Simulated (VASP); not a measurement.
Crystal: GaH.

```
Ga H
1.0
     0.00000    2.19987    2.19987
     2.19987    0.00000    2.19987
     2.19987    2.19987    0.00000
Ga H
1 1
Cartesian
  0.0000 0.0000 0.0000
  2.1999 2.1999 2.1999
```

The cell was generated, and may not be a known phase.

| Item | Value |
| --- | --- |
| Program | VASP 6.6.1 |
| Task | relaxation of cell and atoms |
| Functional | PBE |
| Potentials or basis | VASP PAW PBE potentials, release 64 (Ga_d, H) |
| Cutoff | 500 eV |
| k mesh | 5 × 5 × 5 |
| Occupations | gaussian, width 0.15 eV |
| Spin | no spin polarisation |

At the start: pressure 7.7 GPa; volume 10.65 Å³/atom.

**Question.** How do energy, volume and symmetry change on relaxing?

**Answer.** Over 3 steps the energy falls by 30.7 meV/atom and the volume is 12.14 Å³/atom (+14.0 %); space group Fm-3m (No. 225, to 0.1 Å) before and after.

Step by step:
```
step  energy change (eV)  largest force (eV/Å)  pressure (GPa)  volume (Å³)
   1              0.0000                0.0000            7.65        21.29
   2             -0.0513                0.0000            2.81        22.90
   3             -0.0613                0.0000           -0.31        24.28
```

Final structure:
```cif
data_structure
_symmetry_space_group_name_H-M 'P 1'
_symmetry_Int_Tables_number 1
_cell_length_a 3.2504
_cell_length_b 3.2504
_cell_length_c 3.2504
_cell_angle_alpha 60.000
_cell_angle_beta 60.000
_cell_angle_gamma 60.000
_cell_volume 24.28
loop_
_atom_site_label
_atom_site_type_symbol
_atom_site_fract_x
_atom_site_fract_y
_atom_site_fract_z
_atom_site_occupancy
Ga1 Ga 0.00000 0.00000 0.00000 1
H1 H 0.50000 0.50000 0.50000 1
```

Caveat: the k points lie up to 0.47 Å⁻¹ apart in the final cell, too coarse for converged energies and pressures of a metal.

Timing: the PBE cell relaxation behind this (2 atoms in its input) needed 18 s of wall time on one MPI rank of Intel Xeon 8259CL. Command: `mpirun -np 1 vasp_std > vasp.out`. The host was shared with other jobs, which can slow a run.
